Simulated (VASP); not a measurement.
Set up this calculation in VASP 6.6.1, as the native input.

```
Task                   : single point
Functional             : PBE
Potentials or basis    : VASP PAW PBE potentials, release 64 (Co, Fe)
Cutoff                 : 600 eV
k mesh                 : 12 × 12 × 12
Occupations            : fermi-dirac, width 0.1 eV
Spin                   : no spin polarisation
Dipole correction      : no
Further INCAR settings : ALGO = Normal; EDIFF = 1e-06; NBANDS = 16
```

The structure of FeCo lies in POSCAR:

```
FeCo
1.0
    2.8824960000      0.0000000000      0.0000000000
    0.0000000000      2.8824960000      0.0000000000
    0.0000000000      0.0000000000      2.8824960000
Co Fe
1 1
Direct
    0.0000000000      0.0000000000      0.0000000000
    0.5000000000      0.5000000000      0.5000000000
```

These files were run (other wordings do the same):

INCAR

```
ALGO     = Normal         # electronic algorithm
EDIFF    = 1E-6           # SCF threshold, eV
ENCUT    = 600            # plane-wave cutoff, eV
GGA      = PE             # functional
GGA_COMPAT= False        
ISIF     = 2              # what is computed and relaxed
ISMEAR   = -1             # smearing method
LASPH    = True           # aspherical terms in the spheres
LCHARG   = False          # write CHGCAR
LREAL    = False          # projectors in reciprocal space
LWAVE    = False          # write WAVECAR
NBANDS   = 16             # bands
NELM     = 120            # most SCF steps
PREC     = Accurate       # precision mode
SIGMA    = 0.1            # smearing width, eV
```

KPOINTS

```
k-points
0
Gamma
  12 12 12
```

Potentials or basis: VASP PAW PBE potentials, release 64 (Co, Fe).

Command:

```sh
$ cat potpaw_PBE.64/Co/POTCAR potpaw_PBE.64/Fe/POTCAR > POTCAR
$ mpirun -np 1 vasp_std > vasp.out
```

Results of the run:

```yaml
Pressure: -23.5 GPa
```

Caveat: the run has no spin polarisation.

It took 36 s on 1 thread of Intel(R) Xeon(R) Platinum 8259CL CPU @ 2.50GHz (Skylake/Cascade Lake), with other jobs on the host, peak memory 0.17 GiB.
